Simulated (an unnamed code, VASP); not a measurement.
**One calculation of MgTiNO, two programs**

File INCAR:

```
PREC = Accurate
ENCUT = 520
EDIFF = 1E-6
ISMEAR = 1
SIGMA = 0.1
LREAL = False
LASPH = True
NELM = 120
ALGO = Normal
ISIF = 2
LWAVE = False
LCHARG = False
LDIPOL = True
IDIPOL = 3
DIPOL = 0.5 0.5 0.500
GGA = PE
NBANDS = 64
GGA_COMPAT = False
NELMDL = -8
```

File KPOINTS:

```
regular mesh
0
Gamma
  18 18 1
```

The input POSCAR:

```
MgTiNO
1.0
    3.0083412158      0.0000000000      0.0000000000
    0.0000000000      3.0083412158      0.0000000000
    0.0000000000      0.0000000000     26.9335553638
Mg O Ti N
4 4 4 4
Direct
    0.0000000000      0.0000000000      0.2236253163
    0.5000000000      0.5000000000      0.3015393876
    1.0000000000      1.0000000000      0.3806997330
    0.5000000000      0.5000000000      0.4598749109
    0.5000000000      0.5000000000      0.2218002943
    0.0000000000      1.0000000000      0.3018417584
    0.5000000000      0.5000000000      0.3806778979
    0.0000000000      1.0000000000      0.4596567248
    0.0000000000      0.0000000000      0.5441956668
    0.5000000000      0.5000000000      0.6205705610
    0.0000000000      0.0000000000      0.6977147524
    0.5000000000      0.5000000000      0.7731992376
    0.5000000000      0.5000000000      0.5403765085
    0.0000000000      0.0000000000      0.6198063049
    0.5000000000      0.5000000000      0.6994489698
    0.0000000000      0.0000000000      0.7793910807
```

Input for the unnamed code:

```yaml
crystal:
  lattice:
    - [3.0083412158, 0.0, 0.0]
    - [0.0, 3.0083412158, 0.0]
    - [0.0, 0.0, 26.9335553638]
  atoms:
    - { symbol: Mg, position: [0.0, 0.0, 0.2236253163] }
    - { symbol: O, position: [0.5, 0.5, 0.2218002943] }
    - { symbol: Mg, position: [0.5, 0.5, 0.3015393876] }
    - { symbol: O, position: [0.0, 1.0, 0.3018417584] }
    - { symbol: Mg, position: [1.0, 1.0, 0.380699733] }
    - { symbol: O, position: [0.5, 0.5, 0.3806778979] }
    - { symbol: Mg, position: [0.5, 0.5, 0.4598749109] }
    - { symbol: O, position: [0.0, 1.0, 0.4596567248] }
    - { symbol: Ti, position: [0.0, 0.0, 0.5441956668] }
    - { symbol: "N", position: [0.5, 0.5, 0.5403765085] }
    - { symbol: Ti, position: [0.5, 0.5, 0.620570561] }
    - { symbol: "N", position: [0.0, 0.0, 0.6198063049] }
    - { symbol: Ti, position: [0.0, 0.0, 0.6977147524] }
    - { symbol: "N", position: [0.5, 0.5, 0.6994489698] }
    - { symbol: Ti, position: [0.5, 0.5, 0.7731992376] }
    - { symbol: "N", position: [0.0, 0.0, 0.7793910807] }
basis:
  ecutwfc: 420
kpoints:
  mp_grid: { grid: [18, 18, 1] }
hamiltonian:
  xc: pbe
  pseudopotentials: { kind: paw, paw: { folder: soft_1 } }
scf:
  occupations: { method: methfessel_paxton, width: 0.1 }
  n_extra_bands: 16
  max_iter: 160
output:
  forces: true
  eigenvalues: true
  write_density: true
  write_potential: true
  elf: true
  volumetric_format: npy
efield:
  axis: 3
  dipole_correction: true
```

Alike in both runs: task single point; functional PBE; k mesh 18 × 18 × 1; occupations methfessel-paxton of order 1, width 0.1 eV; no spin polarisation.

```csv
,VASP,unnamed code
version,VASP 6.6.1,unnamed code
potentials or method,"VASP PAW PBE potentials, release 64 (Mg, O, Ti_sv, N), cutoff 520 eV","scalar-relativistic, plane waves, PAW"
valence electrons in the cell,100,132
```

|  | VASP | unnamed code | unnamed code less VASP |
| --- | --- | --- | --- |
| gap on the k mesh at the Fermi level (eV) | none | none | - |
| rms of the force components (eV/Å) | 0.013 | 0.008 | -0.0046 |

A gap of «none» marks a metal or a gap that the smearing closes. The functional is the same, so the differences come from potentials, cutoffs and numerics. VASP's potentials hold 100 valence electrons a cell and the unnamed code's 132, so a difference there can come from the potentials and not from the codes. The unnamed code's warnings: vacuum below fermi, vacuum density over bound, xc potential rough in thin density.

Time and hardware:

- unnamed code: 49 s of wall time on 4 threads of an Intel Xeon Platinum 8488C (Sapphire Rapids), started by `dft run input.yaml --threads 4 --pin off --max-ram 12288MiB --backend cpu --events-out ev --progress --plain --runs-dir out`.

Each time is that of a single run on a shared host, so it is rough. A run may also have computed things that aren't shown. The unnamed code was a development build. These times show the scale of the cost.
